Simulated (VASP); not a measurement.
# TmGa3Hg3As2N4 (Pmm2) in VASP: single point with PBE

Aim: the single point of TmGa3Hg3As2N4 with PBE.

Program: VASP 6.6.1. These are calculated values, not measurements. Logs are shortened: lines on timing, memory, paths and dates and some standing lists are left out, and cuts for length are marked.

### 1 The cell of the first run

Symmetry: Pmm2, No. 25, orthorhombic system. The conventional cell has a = 3.079 Å, b = 4.112 Å, c = 22.846 Å, α = 90.00°, β = 90.00°, γ = 90.00°. Within 2.8 Å of Tm (site symmetry mm2) lie 4 N at 2.09 to 2.25 Å. Within 3.4 Å of Ga (site symmetry mm2) lie 3 Ga at 2.61 to 3.08 Å and 4 N at 2.91 to 2.95 Å and 1 Tm at 2.99 Å. Within 2.8 Å of Ga (site symmetry mm2) lie 2 N at 2.11 Å and 1 Ga at 2.61 Å and 1 Hg at 2.72 Å. Within 3.4 Å of Ga (site symmetry mm2) lie 4 As at 2.57 to 2.80 Å and 2 Ga at 3.08 Å. Within 3.6 Å of Hg (site symmetry mm2) lie 1 Ga at 2.72 Å and 3 Hg at 2.84 to 3.08 Å. Within 3.1 Å of Hg (site symmetry mm2) lie 2 N at 2.36 Å and 3 Hg at 2.84 to 3.08 Å. Within 4.0 Å of Hg (site symmetry mm2) lie 1 Tm at 3.06 Å and 2 Hg at 3.08 Å and 2 As at 3.10 Å and 2 N at 3.39 Å and 1 Ga at 3.87 Å. Within 2.3 Å of As (site symmetry mm2) lie 1 N at 1.72 Å.

### 2 Single point, PBE

Input file INCAR:

```
SYSTEM = TmGa3Hg3As2N4
PREC = Accurate
ENCUT = 520
EDIFF = 1E-6
ISMEAR = 0
SIGMA = 0.15
LREAL = .FALSE.
LASPH = .TRUE.
NELM = 100
ALGO = Normal
ISIF = 2
LWAVE = .FALSE.
LCHARG = .FALSE.
GGA = PE
NBANDS = 76
```

Input file KPOINTS:

```
regular mesh
0
G
  5 3 1
  0 0 0
```

Input file POSCAR:

```
TmGa3Hg3As2N4
1.0
    3.0794532332      0.0000000000      0.0000000000
    0.0000000000      4.1123319221      0.0000000000
    0.0000000000      0.0000000000     22.8459411943
Tm Ga Hg As N
1 3 3 2 4
Direct
    0.0000000000      0.0000000000      0.0309060743
    0.0000000000      0.0000000000      0.1616089217
    0.0000000000      0.0000000000      0.2757508898
    0.0000000000      0.0000000000      0.7278452776
    0.0000000000      0.0000000000      0.3946848553
    0.0000000000      0.0000000000      0.5192051320
    0.0000000000      0.0000000000      0.8970536701
    0.0000000000      0.5000000000      0.6446562268
    0.0000000000      0.5000000000      0.7953585445
    0.0000000000      0.5000000000      0.0712291493
    0.0000000000      0.5000000000      0.2541617341
    0.0000000000      0.5000000000      0.5694768264
    0.0000000000      0.5000000000      1.0152055580
```

Potentials or basis: VASP PAW PBE potentials, release 64 (Tm, Ga_d, Hg, As, N).

The run is started by

```console
$ cat potpaw_PBE.64/Tm/POTCAR potpaw_PBE.64/Ga_d/POTCAR potpaw_PBE.64/Hg/POTCAR potpaw_PBE.64/As/POTCAR potpaw_PBE.64/N/POTCAR > POTCAR
$ mpirun -np 1 vasp_std > vasp.out
```

OUTCAR:

```text
SYSTEM = TmGa3Hg3As2N4
   PREC = Accurate
   ENCUT = 520
   EDIFF = 1E-6
   ISMEAR = 0
   LREAL = .FALSE.
   LASPH = .TRUE.
   NELM = 100
   ISIF = 2
   GGA = PE

 ion  position               nearest neighbor table
   1  0.000  0.000  0.031-  13 2.09  13 2.09  10 2.25  10 2.25   2 2.99   7 3.06
   2  0.000  0.000  0.162-   3 2.61   1 2.99
   3  0.000  0.000  0.276-  11 2.11  11 2.11   2 2.61   5 2.72
   4  0.000  0.000  0.728-   9 2.57   9 2.57   8 2.80   8 2.80
   5  0.000  0.000  0.395-   3 2.72   6 2.84
   6  0.000  0.000  0.519-  12 2.36  12 2.36   5 2.84
   7  0.000  0.000  0.897-   1 3.06   9 3.10   9 3.10
   8  0.000  0.500  0.645-  12 1.72   4 2.80   4 2.80
   9  0.000  0.500  0.795-   4 2.57   4 2.57   7 3.10   7 3.10
  10  0.000  0.500  0.071-  13 1.28   1 2.25   1 2.25
  11  0.000  0.500  0.254-   3 2.11   3 2.11
  12  0.000  0.500  0.569-   8 1.72   6 2.36   6 2.36
  13  0.000  0.500  0.015-  10 1.28   1 2.09   1 2.09

  LATTYP: Found a simple orthorhombic cell.
 ALAT       =     3.0794532332
 B/A-ratio  =     1.3354097662
 C/A-ratio  =     7.4188303781

  Lattice vectors:

 A1 = (   3.0794532332,   0.0000000000,   0.0000000000)
 A2 = (   0.0000000000,   4.1123319221,   0.0000000000)
 A3 = (   0.0000000000,   0.0000000000,  22.8459411943)

Analysis of symmetry for initial positions (statically):
=====================================================================
 Subroutine PRICEL returns:
 Original cell was already a primitive cell.

 Routine SETGRP: Setting up the symmetry group for a
 simple orthorhombic supercell.

 Subroutine GETGRP returns: Found  4 space group operations
 (whereof  4 operations were pure point group operations)
 out of a pool of  8 trial point group operations.

The static configuration has the point symmetry C_2v.

Analysis of symmetry for dynamics (positions and initial velocities):
=====================================================================
 Subroutine PRICEL returns:
 Original cell was already a primitive cell.

 Routine SETGRP: Setting up the symmetry group for a
 simple orthorhombic supercell.

 Subroutine GETGRP returns: Found  4 space group operations
 (whereof  4 operations were pure point group operations)
 out of a pool of  8 trial point group operations.

The dynamic configuration has the point symmetry C_2v.

 Subroutine INISYM returns: Found  4 space group operations
 (whereof  4 operations are pure point group operations),
 and found     1 'primitive' translations

----------------------------------------------------------------------------------------

                                     Primitive cell

  volume of cell :     289.3149

  direct lattice vectors                    reciprocal lattice vectors
     3.079453233  0.000000000  0.000000000     0.324732972  0.000000000  0.000000000
     0.000000000  4.112331922  0.000000000     0.000000000  0.243171033  0.000000000
     0.000000000  0.000000000 22.845941194     0.000000000  0.000000000  0.043771451

  length of vectors
     3.079453233  4.112331922 22.845941194     0.324732972  0.243171033  0.043771451

  position of ions in fractional coordinates (direct lattice)
     0.000000000  0.000000000  0.030906074
     0.000000000  0.000000000  0.161608922
     0.000000000  0.000000000  0.275750890
     0.000000000  0.000000000  0.727845278
     0.000000000  0.000000000  0.394684855
     0.000000000  0.000000000  0.519205132
     0.000000000  0.000000000  0.897053670
     0.000000000  0.500000000  0.644656227
     0.000000000  0.500000000  0.795358544
     0.000000000  0.500000000  0.071229149
     0.000000000  0.500000000  0.254161734
     0.000000000  0.500000000  0.569476826
     0.000000000  0.500000000  0.015205558

  ion indices of the primitive-cell ions
   primitive index   ion index
                 1           1
                 2           2
                 3           3
                 4           4
                 5           5
                 6           6
                 7           7
                 8           8
                 9           9
                10          10
                11          11
                12          12
                13          13

----------------------------------------------------------------------------------------

 KPOINTS: regular mesh

Automatic generation of k-mesh.
 Grid dimensions read from file:
 generate k-points for:    5    3    1

 Generating k-lattice:

  Cartesian coordinates                     Fractional coordinates (reciprocal lattice)
     0.064946594  0.000000000  0.000000000     0.200000000  0.000000000  0.000000000
     0.000000000  0.081057011  0.000000000     0.000000000  0.333333333  0.000000000
     0.000000000  0.000000000  0.043771451     0.000000000  0.000000000  1.000000000

  Length of vectors
     0.064946594  0.081057011  0.043771451

  Shift w.r.t. Gamma in fractional coordinates (k-lattice)
     0.000000000  0.000000000  0.000000000

 Subroutine IBZKPT returns following result:
 ===========================================

 Found      6 irreducible k-points:

 Following reciprocal coordinates:
            Coordinates               Weight
  0.000000  0.000000  0.000000      1.000000
  0.200000  0.000000  0.000000      2.000000
  0.400000  0.000000  0.000000      2.000000
  0.000000  0.333333  0.000000      2.000000
  0.200000  0.333333  0.000000      4.000000
  0.400000  0.333333  0.000000      4.000000
   k-points           NKPTS =      6   k-points in BZ     NKDIM =      6   number of bands    NBANDS=     76
   number of dos      NEDOS =    301   number of ions     NIONS =     13
   total plane-waves  NPLWV = 138240
   dimension x,y,z NGX =    24 NGY =   32 NGZ =  180
   dimension x,y,z NGXF=    48 NGYF=   64 NGZF=  360
   ions per type =               1   3   3   2   4
   NGX,Y,Z   is equivalent  to a cutoff of  12.96, 12.94, 13.10 a.u.
   NGXF,Y,Z  is equivalent  to a cutoff of  25.91, 25.87, 26.20 a.u.
 SYSTEM =  TmGa3Hg3As2N4
   PREC   = accura    normal or accurate (medium, high low for compatibility)
   ISTART =      0    job   : 0-new  1-cont  2-samecut
   ICHARG =      2    charge: 1-file 2-atom 10-const
   ISPIN  =      1    spin polarized calculation?
   LNONCOLLINEAR =      F non collinear calculations
   LSORBIT =      F    spin-orbit coupling
   LASPH  =      T    aspherical Exc in radial PAW
   ENCUT  =  520.0 eV  38.22 Ry    6.18 a.u.   5.73  7.65 42.48*2*pi/ulx,y,z
   NELM   =    100;   NELMIN=  2; NELMDL= -5     # of ELM steps
   EDIFF  = 0.1E-05   stopping-criterion for ELM
   LREAL  =      F    real-space projection
   EDIFFG = 0.1E-04   stopping-criterion for IOM
   NSW    =      0    number of steps for IOM
   IBRION =     -1    ionic relax: 0-MD 1-quasi-New 2-CG
   NFREE  =      0    steps in history (QN), initial steepest desc. (CG)
   ISIF   =      2    stress and relaxation
   ISYM   =      2    0-nonsym 1-usesym 2-fastsym
   POTIM  = 0.5000    time-step for ionic-motion
   TEBEG  =    0.0;   TEEND  =   0.0 temperature during run
   PSTRESS=    0.0 pullay stress
   NELECT =     128.0000    total number of electrons
   NUPDOWN=      -1.0000    fix difference up-down
   EMIN   =  10.00;   EMAX   =-10.00  energy-range for DOS
   EFERMI =   0.00;   METHOD = LEGACY
   ISMEAR =     0;   SIGMA  =   0.15  broadening in eV -4-tet -1-fermi 0-gaus
   EFERMI_NEDOS =   21; number of points for ismear=-14 and -15
   IALGO  =     38    algorithm
   IMIX   =      4    mixing-type and parameters
     AMIX     =   0.40;   BMIX     =  1.00
     AMIX_MAG =   1.60;   BMIX_MAG =  1.00
  volume/ion in A,a.u.               =      22.25       150.18
  Fermi-wavevector in a.u.,A,eV,Ry     =   1.247444  2.357328 21.172266  1.556118
  Thomas-Fermi vector in A             =   2.381576
   LORBIT       =      0    0 simple, 1 ext, 2 COOP (PROOUT), +10 PAW based schemes
   GGA     = PE    functional components
   LHFCALC =     F    Hartree Fock is set to
   AEXX    =    0.0000 exact exchange contribution
   IVDW    =     0    specifies the selected vdW correction
   LEPSILON=     F    determine dielectric tensor
   LRPA    =     F    only Hartree local field effects (RPA)
 non-spin polarized calculation
 Gauss-broadening in eV      SIGMA  =   0.15
  energy-cutoff  :      520.00
  volume of cell :      289.31
 maximum number of plane-waves:      7861
 NGX is ok and might be reduce to    24
   NGX = 11   NGY = 15   NGZ = 85

 number of electron     127.9999997 magnetization

 Free energy of the ion-electron system (eV)
  ---------------------------------------------------
  ext. energy  EPLUGINS =         0.00000000
  ---------------------------------------------------
  free energy    TOTEN  =       -48.56463902 eV

  energy without entropy =      -48.44620174  energy(sigma->0) =      -48.50542038

 E-fermi :   2.1844     XC(G=0):  -9.3966

 val. band max:        2.1632266759   @ k =   0.0000   0.0000   0.0000
 cond. band min:       2.2393416131   @ k =   0.4000   0.0000   0.0000
 fundamental gap:      0.0761149372
 Fermi energy:         2.1843510997

 k-point     1 :       0.0000    0.0000    0.0000
  band No.  band energies     occupation
      1     -47.3965      2.00000
      2     -21.3942      2.00000
      3     -20.8119      2.00000
      4     -20.3346      2.00000
      5     -19.2767      2.00000
      6     -13.5261      2.00000
[... 68 lines left out ...]
     75       6.4463      0.00000
     76       6.4808      0.00000
[... 393 lines left out ...]
     75       5.1184      0.00000
     76       5.5923      0.00000

------------------------ aborting loop because EDIFF is reached ----------------------------------------

  FORCE on cell =-STRESS in cart. coord.  units (eV):
  Direction    XX          YY          ZZ          XY          YZ          ZX
  --------------------------------------------------------------------------------------
  -------------------------------------------------------------------------------------
  Total        0.5534085      1.5127157     -0.0864039      0.0000000      0.0000000      0.0000000
  in kB        3.0646831      8.3771650     -0.4784903      0.0000000      0.0000000      0.0000000
  external PRESSURE =       3.6544526 kB  Pullay stress =       0.0000000 kB

 VOLUME and BASIS-vectors are now :
 -----------------------------------------------------------------------------
  energy-cutoff  :      520.00
  volume of cell :      289.31
      direct lattice vectors                 reciprocal lattice vectors
     3.079453233  0.000000000  0.000000000     0.324732972  0.000000000  0.000000000
     0.000000000  4.112331922  0.000000000     0.000000000  0.243171033  0.000000000
     0.000000000  0.000000000 22.845941194     0.000000000  0.000000000  0.043771451

 POSITION                                       TOTAL-FORCE (eV/Angst)
 -----------------------------------------------------------------------------------
      0.00000      0.00000      0.70608         0.000000      0.000000      1.113671
      0.00000      0.00000      3.69211         0.000000      0.000000      0.009713
      0.00000      0.00000      6.29979         0.000000      0.000000      0.066853
      0.00000      0.00000     16.62831         0.000000      0.000000      0.047699
      0.00000      0.00000      9.01695         0.000000      0.000000      0.000396
      0.00000      0.00000     11.86173         0.000000      0.000000     -0.002178
      0.00000      0.00000     20.49404         0.000000      0.000000     -0.081446
      0.00000      2.05617     14.72778         0.000000      0.000000      0.291262
      0.00000      2.05617     18.17071         0.000000      0.000000     -0.033378
      0.00000      2.05617      1.62730         0.000000      0.000000     -1.482256
      0.00000      2.05617      5.80656         0.000000      0.000000     -0.211150
      0.00000      2.05617     13.01023         0.000000      0.000000     -0.316014
      0.00000      2.05617      0.34739         0.000000      0.000000      0.596828
 -----------------------------------------------------------------------------------
    total drift:                               -0.000000      0.000000     -0.001119

  FREE ENERGIE OF THE ION-ELECTRON SYSTEM (eV)
  ---------------------------------------------------
  free  energy   TOTEN  =       -48.5646390215 eV

  energy  without entropy=      -48.4462017389  energy(sigma->0) =      -48.50542038
```

Wall time 24 min (1 thread of Intel Xeon Platinum 8259CL at 2.50GHz (Skylake/Cascade Lake), shared host); peak memory 0.46 GiB.

What came out:

* Free energy: -48.5646 eV
* Pressure: 0.4 GPa
* Largest force: 1.482 eV/Å
* Band gap on the k mesh: zero (band 64 reaches 2.30 eV, above the bottom of band 65 at 2.12 eV)

Forces on the atoms (eV/Å):
```
Tm   0.000  0.000  1.114
Ga   0.000  0.000  0.010
Ga   0.000  0.000  0.067
Ga   0.000  0.000  0.048
Hg   0.000  0.000  0.000
Hg   0.000  0.000 -0.002
Hg   0.000  0.000 -0.081
As   0.000  0.000  0.291
As   0.000  0.000 -0.033
N    0.000  0.000 -1.482
N    0.000  0.000 -0.211
N    0.000  0.000 -0.316
N    0.000  0.000  0.597
```

Stress tensor (GPa, compression positive):
```
 0.31  0.00  0.00
 0.00  0.84  0.00
 0.00  0.00 -0.05
```

Caveat: the k points lie up to 0.51 Å⁻¹ apart; spin-orbit coupling is left out, which moves the levels of the heavy elements; the run has no spin polarisation; without U or exact exchange the f levels are misplaced, which can close gaps and shift moments and volumes; forces of over 1 eV/Å act on the atoms, so gaps and moduli don't describe the material at rest.
